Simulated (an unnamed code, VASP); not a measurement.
## Ni: VASP beside the unnamed code

```xyz
1
Lattice="0.0000 1.7125 1.7125 1.7125 0.0000 1.7125 1.7125 1.7125 0.0000" Properties=species:S:1:pos:R:3 pbc="T T T"
Ni    0.0000    0.0000    0.0000
```

Alike in both runs: task single point; functional LDA; k mesh 26 × 26 × 26; occupations fermi-dirac, width 0.05 eV; collinear spin.

|  | VASP | unnamed code |
| --- | --- | --- |
| version | VASP 6.6.1 | unnamed code |
| potentials or method | VASP PAW LDA potentials, release 64 (Ni) | plane waves (420 eV) with PAW, scalar-relativistic |
| plane-wave cutoff (eV) | 520 | 420 |
| valence electrons in the cell | 10 | 18 |

VASP gave:

- net moment per atom (μB): 0.57
- size of the moment on the site where the two differ most (μB): 0.57

**Question.** Estimate the unnamed code's values.

**Answer.** net moment per atom (μB): 0.58; size of the moment on the site where the two differ most (μB): 0.61.

The unnamed code warns that its potentials were made for another functional, while VASP's fit it. LDA's correlation is that of Perdew and Zunger in VASP and of Perdew and Wang (1992) in the unnamed code. Site moments also hang on the region over which each program counts them. VASP's potentials hold 10 valence electrons a cell and the unnamed code's 18, so a difference there can come from the potentials and not from the codes.
